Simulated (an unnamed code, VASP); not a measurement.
## One calculation of KMgF3, two programs

```
K Mg F
1.0
     3.98024    0.00000    0.00000
     0.00000    3.98024    0.00000
     0.00000    0.00000    3.98024
K Mg F
1 1 3
Direct
  0.50000 0.50000 0.50000
  0.00000 0.00000 0.00000
  0.50000 0.00000 0.00000
  0.00000 0.50000 0.00000
  0.00000 0.00000 0.50000
```

Alike in both runs: functional r2SCAN; k mesh 6 × 6 × 6; occupations gaussian, width 0.02 eV; no spin polarisation.

The unnamed code relaxed the structure, and its values are those at the end. VASP's run is a single point on that final structure, the one shown.

```csv
,VASP,unnamed code
version,VASP 6.6.1,unnamed code
potentials or method,"VASP PAW PBE potentials, release 64 (K_sv, Mg, F)","scalar-relativistic, plane waves, PAW"
plane-wave cutoff (eV),520,500
valence electrons in the cell,32,40
```

|  | VASP | unnamed code | unnamed code less VASP |
| --- | --- | --- | --- |
| gap on the k mesh at the Fermi level (eV) | 8.28 | 8.30 | +0.021 |
| least direct gap on the mesh (eV) | 8.60 | 8.62 | +0.014 |
| pressure (GPa) | -0.6 | 0.0 | +0.63 |

VASP's potentials were made for PBE, not for r2SCAN. With one functional, cell and mesh, what is left measures potentials, basis and numerics. VASP's potentials hold 32 valence electrons a cell and the unnamed code's 40, so a difference there can come from the potentials and not from the codes.

Time and hardware:

|  | unnamed code | VASP |
| --- | --- | --- |
| wall time | 33 s | not given |
| run on | 2 threads | 1 core |
| processor | AMD EPYC (Zen 3) | Intel Xeon Platinum 8375C (Ice Lake) |
| launch command | `dft run input.yaml --threads 2 --pin off --max-ram 5120MiB --backend cpu --events-out ev --progress --plain --runs-dir out` | `mpirun -np 1 vasp_std > vasp.out` |

Each run was timed once on a host shared with other jobs, which can slow it. The unnamed code's time covers its whole relaxation, of 5 steps. The unnamed code was a development build.
